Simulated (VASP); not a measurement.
# AlAs in VASP: relaxation of the atoms with PBE

Aim: the relaxation of the atoms of AlAs with PBE.

All numbers are computed with VASP 6.6.1; they aren't measurements. Logs are shortened: lines on timing, memory, paths and dates and some standing lists are left out, and cuts for length are marked.

## Step 1: The cell of the first run

The cell holds a slab with vacuum, 16 atoms: a = 8.027 Å, b = 8.027 Å, c = 16.735 Å, α = 90.00°, β = 90.00°, γ = 60.00°.

## Step 2: Relaxation of the atoms, PBE

INCAR reads:

```
SYSTEM = AlAs
ALGO = Normal
EDIFF = 1E-7
EDIFFG = -0.08
ENCUT = 520
GGA = PE
IBRION = 2
ISIF = 2
ISMEAR = -1
LASPH = .TRUE.
LCHARG = .FALSE.
LREAL = Auto
LWAVE = .FALSE.
NELM = 80
NSW = 45
PREC = Accurate
SIGMA = 0.05
```

KPOINTS reads:

```
k-points
0
G
  2 2 1
  0 0 0
```

POSCAR reads:

```
AlAs
1.0
    8.0267960000      0.0000000000      0.0000000000
    4.0133980000      6.9514090000      0.0000000000
    0.0000000000      0.0000000000     16.7346200000
Al As
8 8
Selective dynamics
Direct
    0.0000000000      0.0000000000      0.0597564000  F F F
    0.0000000000      0.5000000000      0.0597564000  F F F
    0.5000000000      0.0000000000      0.0597564000  F F F
    0.5000000000      0.5000000000      0.0597564000  F F F
    0.6666667000      0.6666667000      0.2555735000  T T T
    0.6666667000      0.1666667000      0.2555735000  T T T
    0.1666667000      0.6666667000      0.2555735000  T T T
    0.1666667000      0.1666667000      0.2555735000  T T T
    0.0000000000      0.0000000000      0.2066192000  T T T
    0.0000000000      0.5000000000      0.2066192000  T T T
    0.5000000000      0.0000000000      0.2066192000  T T T
    0.5000000000      0.5000000000      0.2066192000  T T T
    0.6666667000      0.6666667000      0.4024364000  T T T
    0.6666667000      0.1666667000      0.4024364000  T T T
    0.1666667000      0.6666667000      0.4024364000  T T T
    0.1666667000      0.1666667000      0.4024364000  T T T
```

Potentials or basis: VASP PAW PBE potentials, release 64 (Al, As).

Command:

```
$ cat potpaw_PBE.64/Al/POTCAR potpaw_PBE.64/As/POTCAR > POTCAR
$ mpirun -np 1 vasp_std > vasp.out
```

OUTCAR:

```text
SYSTEM = AlAs
   EDIFF = 1E-7
   EDIFFG = -0.08
   ENCUT = 520
   GGA = PE
   IBRION = 2
   ISIF = 2
   ISMEAR = -1
   LASPH = .TRUE.
   LREAL = Auto
   NELM = 80
   NSW = 45
   PREC = Accurate

 ion  position               nearest neighbor table
   1  0.000  0.000  0.060-   9 2.46
   2  0.000  0.500  0.060-  10 2.46
   3  0.500  0.000  0.060-  11 2.46
   4  0.500  0.500  0.060-  12 2.46
   5  0.667  0.667  0.256-  11 2.46  10 2.46  12 2.46  13 2.46
   6  0.667  0.167  0.256-  12 2.46   9 2.46  11 2.46  14 2.46
   7  0.167  0.667  0.256-   9 2.46  12 2.46  10 2.46  15 2.46
   8  0.167  0.167  0.256-  10 2.46  11 2.46   9 2.46  16 2.46
   9  0.000  0.000  0.207-   1 2.46   7 2.46   6 2.46   8 2.46
  10  0.000  0.500  0.207-   2 2.46   8 2.46   5 2.46   7 2.46
  11  0.500  0.000  0.207-   3 2.46   5 2.46   8 2.46   6 2.46
  12  0.500  0.500  0.207-   4 2.46   6 2.46   7 2.46   5 2.46
  13  0.667  0.667  0.402-   5 2.46
  14  0.667  0.167  0.402-   6 2.46
  15  0.167  0.667  0.402-   7 2.46
  16  0.167  0.167  0.402-   8 2.46

  LATTYP: Found a hexagonal cell.
 ALAT       =     8.0267957861
 C/A-ratio  =     2.0848443695

  Lattice vectors:

 A1 = (  -4.0133980000,  -6.9514090000,   0.0000000000)
 A2 = (   8.0267960000,   0.0000000000,   0.0000000000)
 A3 = (   0.0000000000,   0.0000000000,  16.7346200000)

Analysis of symmetry for initial positions (statically):
=====================================================================
 Subroutine PRICEL returns following result:

  LATTYP: Found a hexagonal cell.
 ALAT       =     4.0133978930
 C/A-ratio  =     4.1696887391

  Lattice vectors:

 A1 = (  -2.0066990000,  -3.4757045000,   0.0000000000)
 A2 = (   4.0133980000,   0.0000000000,   0.0000000000)
 A3 = (   0.0000000000,   0.0000000000,  16.7346200000)

   4 primitive cells build up your supercell.

 Routine SETGRP: Setting up the symmetry group for a
 hexagonal supercell.

 Subroutine GETGRP returns: Found  6 space group operations
 (whereof  6 operations were pure point group operations)
 out of a pool of 24 trial point group operations.

The static configuration has the point symmetry C_3v.

Analysis of symmetry for dynamics (positions and initial velocities):
=====================================================================
 Subroutine PRICEL returns following result:

  LATTYP: Found a hexagonal cell.
 ALAT       =     4.0133978930
 C/A-ratio  =     4.1696887391

  Lattice vectors:

 A1 = (  -2.0066990000,  -3.4757045000,   0.0000000000)
 A2 = (   4.0133980000,   0.0000000000,   0.0000000000)
 A3 = (   0.0000000000,   0.0000000000,  16.7346200000)

   4 primitive cells build up your supercell.

 Routine SETGRP: Setting up the symmetry group for a
 hexagonal supercell.

 Subroutine GETGRP returns: Found  6 space group operations
 (whereof  6 operations were pure point group operations)
 out of a pool of 24 trial point group operations.

The dynamic configuration has the point symmetry C_3v.

Analysis of constrained symmetry for selective dynamics:
=====================================================================
 Subroutine PRICEL returns following result:

  LATTYP: Found a hexagonal cell.
 ALAT       =     4.0133978930
 C/A-ratio  =     4.1696887391

  Lattice vectors:

 A1 = (  -2.0066990000,  -3.4757045000,   0.0000000000)
 A2 = (   4.0133980000,   0.0000000000,   0.0000000000)
 A3 = (   0.0000000000,   0.0000000000,  16.7346200000)

   4 primitive cells build up your supercell.

 Routine SETGRP: Setting up the symmetry group for a
 hexagonal supercell.

 Subroutine GETGRP returns: Found  6 space group operations
 (whereof  6 operations were pure point group operations)
 out of a pool of 24 trial point group operations.

The constrained configuration has the point symmetry C_3v.

 Subroutine INISYM returns: Found  6 space group operations
 (whereof  6 operations are pure point group operations),
 and found     4 'primitive' translations

----------------------------------------------------------------------------------------

                                     Primitive cell

  volume of cell :     233.4377

  direct lattice vectors                    reciprocal lattice vectors
    -2.006699000 -3.475704500  0.000000000     0.000000000 -0.287711455  0.000000000
     4.013398000  0.000000000  0.000000000     0.249165420 -0.143855728  0.000000000
     0.000000000  0.000000000 16.734620000     0.000000000  0.000000000  0.059756361

  length of vectors
     4.013397893  4.013398000 16.734620000     0.287711455  0.287711448  0.059756361

  position of ions in fractional coordinates (direct lattice)
     0.000000000  0.000000000  0.059756400
     0.666666600  0.333333400  0.255573500
     0.000000000  0.000000000  0.206619200
     0.666666600  0.333333400  0.402436400

  ion indices of the primitive-cell ions
   primitive index   ion index
                 1           1
                 2           8
                 3           9
                 4          16

----------------------------------------------------------------------------------------

 KPOINTS: k-points

Automatic generation of k-mesh.
 Grid dimensions read from file:
 generate k-points for:    2    2    1

 Generating k-lattice:

  Cartesian coordinates                     Fractional coordinates (reciprocal lattice)
     0.062291355 -0.035963932  0.000000000     0.500000000  0.000000000  0.000000000
     0.000000000  0.071927864  0.000000000     0.000000000  0.500000000  0.000000000
     0.000000000  0.000000000  0.059756361     0.000000000  0.000000000  1.000000000

  Length of vectors
     0.071927862  0.071927864  0.059756361

  Shift w.r.t. Gamma in fractional coordinates (k-lattice)
     0.000000000  0.000000000  0.000000000

 Subroutine IBZKPT returns following result:
 ===========================================

 Found      2 irreducible k-points:

 Following reciprocal coordinates:
            Coordinates               Weight
  0.000000  0.000000  0.000000      1.000000
  0.500000 -0.000000  0.000000      3.000000
   k-points           NKPTS =      2   k-points in BZ     NKDIM =      2   number of bands    NBANDS=     41
   number of dos      NEDOS =    301   number of ions     NIONS =     16
   total plane-waves  NPLWV = 453600
   dimension x,y,z NGX =    60 NGY =   60 NGZ =  126
   dimension x,y,z NGXF=   120 NGYF=  120 NGZF=  252
   ions per type =               8   8
   NGX,Y,Z   is equivalent  to a cutoff of  12.43, 12.43, 12.52 a.u.
   NGXF,Y,Z  is equivalent  to a cutoff of  24.85, 24.85, 25.03 a.u.
 SYSTEM =  AlAs
   PREC   = accura    normal or accurate (medium, high low for compatibility)
   ISTART =      0    job   : 0-new  1-cont  2-samecut
   ICHARG =      2    charge: 1-file 2-atom 10-const
   ISPIN  =      1    spin polarized calculation?
   LNONCOLLINEAR =      F non collinear calculations
   LSORBIT =      F    spin-orbit coupling
   LASPH  =      T    aspherical Exc in radial PAW
   ENCUT  =  520.0 eV  38.22 Ry    6.18 a.u.  14.92 14.92 31.12*2*pi/ulx,y,z
   NELM   =     80;   NELMIN=  2; NELMDL= -5     # of ELM steps
   EDIFF  = 0.1E-06   stopping-criterion for ELM
   LREAL  =      T    real-space projection
   EDIFFG = -.8E-01   stopping-criterion for IOM
   NSW    =     45    number of steps for IOM
   IBRION =      2    ionic relax: 0-MD 1-quasi-New 2-CG
   NFREE  =      1    steps in history (QN), initial steepest desc. (CG)
   ISIF   =      2    stress and relaxation
   ISYM   =      2    0-nonsym 1-usesym 2-fastsym
   POTIM  = 0.5000    time-step for ionic-motion
   TEBEG  =    0.0;   TEEND  =   0.0 temperature during run
   PSTRESS=    0.0 pullay stress
   NELECT =      64.0000    total number of electrons
   NUPDOWN=      -1.0000    fix difference up-down
   EMIN   =  10.00;   EMAX   =-10.00  energy-range for DOS
   EFERMI =   0.00;   METHOD = LEGACY
   ISMEAR =    -1;   SIGMA  =   0.05  broadening in eV -4-tet -1-fermi 0-gaus
   EFERMI_NEDOS =   21; number of points for ismear=-14 and -15
   IALGO  =     38    algorithm
   IMIX   =      4    mixing-type and parameters
     AMIX     =   0.40;   BMIX     =  1.00
     AMIX_MAG =   1.60;   BMIX_MAG =  1.00
  volume/ion in A,a.u.               =      58.36       393.83
  Fermi-wavevector in a.u.,A,eV,Ry     =   0.669974  1.266067  6.107178  0.448865
  Thomas-Fermi vector in A             =   1.745351
   LORBIT       =      0    0 simple, 1 ext, 2 COOP (PROOUT), +10 PAW based schemes
   GGA     = PE    functional components
   LHFCALC =     F    Hartree Fock is set to
   AEXX    =    0.0000 exact exchange contribution
   IVDW    =     0    specifies the selected vdW correction
   LEPSILON=     F    determine dielectric tensor
   LRPA    =     F    only Hartree local field effects (RPA)
 conjugate gradient relaxation of ions
 non-spin polarized calculation
  energy-cutoff  :      520.00
  volume of cell :      933.75
 maximum number of plane-waves:     25108
 NGX is ok and might be reduce to    60

--------------------------------------- Ionic step        1  -------------------------------------------

 number of electron      63.9999995 magnetization

 Free energy of the ion-electron system (eV)
  ---------------------------------------------------
  ext. energy  EPLUGINS =         0.00000000
  ---------------------------------------------------
  free energy    TOTEN  =       -57.51444168 eV

  energy without entropy =      -57.35011007  energy(sigma->0) =      -57.43227587

------------------------ aborting loop because EDIFF is reached ----------------------------------------

  FORCE on cell =-STRESS in cart. coord.  units (eV):
  Direction    XX          YY          ZZ          XY          YZ          ZX
  --------------------------------------------------------------------------------------
  -------------------------------------------------------------------------------------
  Total      -10.5396361    -10.5396353      2.7847197      0.0000000      0.0000000      0.0000000
  in kB      -18.0844488    -18.0844475      4.7781651      0.0000000      0.0000000      0.0000000
  external PRESSURE =     -10.4635771 kB  Pullay stress =       0.0000000 kB
[... 235 lines left out ...]
  energy  without entropy=      -57.4011150080  energy(sigma->0) =      -57.48243986

--------------------------------------- Ionic step        6  -------------------------------------------

 number of electron      63.9999998 magnetization

 Free energy of the ion-electron system (eV)
  ---------------------------------------------------
  ext. energy  EPLUGINS =         0.00000000
  ---------------------------------------------------
  free energy    TOTEN  =       -57.58189952 eV

  energy without entropy =      -57.42010254  energy(sigma->0) =      -57.50100103

 E-fermi :  -1.4793     XC(G=0):  -4.8884

 val. band max:       -1.5631804222   @ k =   0.5000  -0.0000   0.0000
 cond. band min:      -1.4786763625   @ k =   0.0000   0.0000   0.0000
 fundamental gap:      0.0845040596
 Fermi energy:        -1.4792969143

 k-point     1 :       0.0000    0.0000    0.0000
  band No.  band energies     occupation
      1     -12.8487      2.00000
      2     -11.7418      2.00000
      3     -11.7418      2.00000
      4     -11.7418      2.00000
      5     -11.3643      2.00000
      6     -10.9214      2.00000
[... 33 lines left out ...]
     40       0.8044      0.00000
     41       0.9404      0.00000

 k-point     2 :       0.5000   -0.0000    0.0000
  band No.  band energies     occupation
      1     -12.3929      2.00000
      2     -12.3929      2.00000
      3     -11.7652      2.00000
      4     -11.7652      2.00000
      5     -11.1305      2.00000
      6     -11.1305      2.00000
[... 76 lines left out ...]
  FREE ENERGIE OF THE ION-ELECTRON SYSTEM (eV)
  ---------------------------------------------------
  free  energy   TOTEN  =       -57.5818995156 eV

  energy  without entropy=      -57.4201025364  energy(sigma->0) =      -57.50100103

 reached required accuracy - stopping structural energy minimisation
```

Wall time 15 min (1 thread of Intel Xeon 8481C, shared host); peak memory 0.97 GiB.

What came out:

```
Free energy               : -57.5819 eV
Energy gained by relaxing : 4.2 meV/atom
Ionic steps               : 6
Band gap on the k mesh    : zero (filled and empty bands touch)
```

The path:
```
step  energy change (eV)  largest force on free atoms (eV/Å)  pressure (GPa)
   1              0.0000                              0.4209           -1.05
   2             -0.0248                              0.1769           -1.01
   3             -0.0279                              0.1612           -0.99
   4             -0.0343                              0.1467           -1.02
   5             -0.0493                              0.0990           -1.10
   6             -0.0675                              0.0451           -1.29
```

Final structure:
```xyz
16
Lattice="8.0268 0.0000 0.0000 4.0134 6.9514 0.0000 0.0000 0.0000 16.7346" Properties=species:S:1:pos:R:3 pbc="T T T"
Al    0.0000    0.0000    1.0000
Al    2.0067    3.4757    1.0000
Al    4.0134    0.0000    1.0000
Al    6.0201    3.4757    1.0000
Al    8.0268    4.6343    4.3698
Al    6.0201    1.1586    4.3698
Al    4.0134    4.6343    4.3698
Al    2.0067    1.1586    4.3698
As    4.0134    6.9514    3.4873
As   10.0335    3.4757    3.4873
As    4.0134    0.0000    3.4873
As    6.0201    3.4757    3.4873
As    8.0268    4.6343    6.8034
As    6.0201    1.1586    6.8034
As    4.0134    4.6343    6.8034
As    2.0067    1.1586    6.8034
```

Caveat: the k points lie up to 0.45 Å⁻¹ apart; there is no dipole correction, which matters where the two faces differ.

The gap in the log of VASP goes by the Fermi energy; the results here count the filled bands.